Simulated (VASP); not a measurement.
Ca2ZrN2:

```
Ca Zr N
1.0
     3.67927    0.00000    0.00000
    -1.83964    3.18634    0.00000
     0.00000    0.00000    8.20089
Ca Zr N
2 1 2
Direct
  0.66667 0.33333 0.84048
  0.66667 0.33333 0.15952
  0.00000 0.00000 0.50000
  0.33333 0.66667 0.50000
  0.66667 0.33333 0.50000
```

The cell was generated, and may not be a known phase.

- Program: VASP 6.6.1
- Task: relaxation of cell and atoms
- Functional: PBE
- Potentials or basis: VASP PAW PBE potentials, release 64 (Ca_sv, Zr_sv, N)
- Cutoff: 600 eV
- k mesh: 4 × 4 × 2
- Occupations: gaussian, width 0.15 eV
- Spin: no spin polarisation

At the start: pressure 13.7 GPa; volume 19.23 Å³/atom.

Where does the relaxation end?

Over 8 steps the energy falls by 377.6 meV/atom and the volume is 23.16 Å³/atom (+20.5 %); space group P-6m2 (No. 187, to 0.1 Å) before and after.

Step by step:
| step | energy change (eV) | largest force (eV/Å) | pressure (GPa) | volume (Å³) |
| --- | --- | --- | --- | --- |
| 1 | 0.0000 | 2.5375 | 13.75 | 96.14 |
| 2 | -0.9359 | 2.2261 | -6.19 | 120.76 |
| 3 | -1.0183 | 2.2705 | -2.86 | 114.04 |
| 4 | -1.4989 | 1.4159 | -1.62 | 113.13 |
| 5 | -1.8445 | 0.1721 | 1.96 | 111.62 |
| 6 | -1.8473 | 0.0248 | 2.49 | 111.46 |
| 7 | -1.8751 | 0.0028 | -1.14 | 118.41 |
| 8 | -1.8882 | 0.0111 | 0.07 | 115.82 |

Final structure:
```yaml
crystal:
  lattice:
    - [4.01445, 0.00000, 0.00000]
    - [-2.00723, 3.47662, 0.00000]
    - [0.00000, 0.00000, 8.29819]
  atoms:
    - { symbol: Ca, position: [0.66667, 0.33333, 0.78074] }
    - { symbol: Ca, position: [0.66667, 0.33333, 0.21926] }
    - { symbol: Zr, position: [0.00000, 0.00000, 0.50000] }
    - { symbol: N, position: [0.33333, 0.66667, 0.50000] }
    - { symbol: N, position: [0.66667, 0.33333, 0.50000] }
```

Caveat: the k points lie up to 0.45 Å⁻¹ apart in the final cell, too coarse for converged energies and pressures of a metal; the volume moved by over 15 % at a fixed basis, so the end points are rough.

Time and hardware: the PBE cell relaxation behind this (5 atoms in its input) needed 6.4 min on one MPI rank of Intel Xeon (Emerald Rapids). The command was `mpirun -np 1 vasp_std > vasp.out`. The host was shared with other jobs.
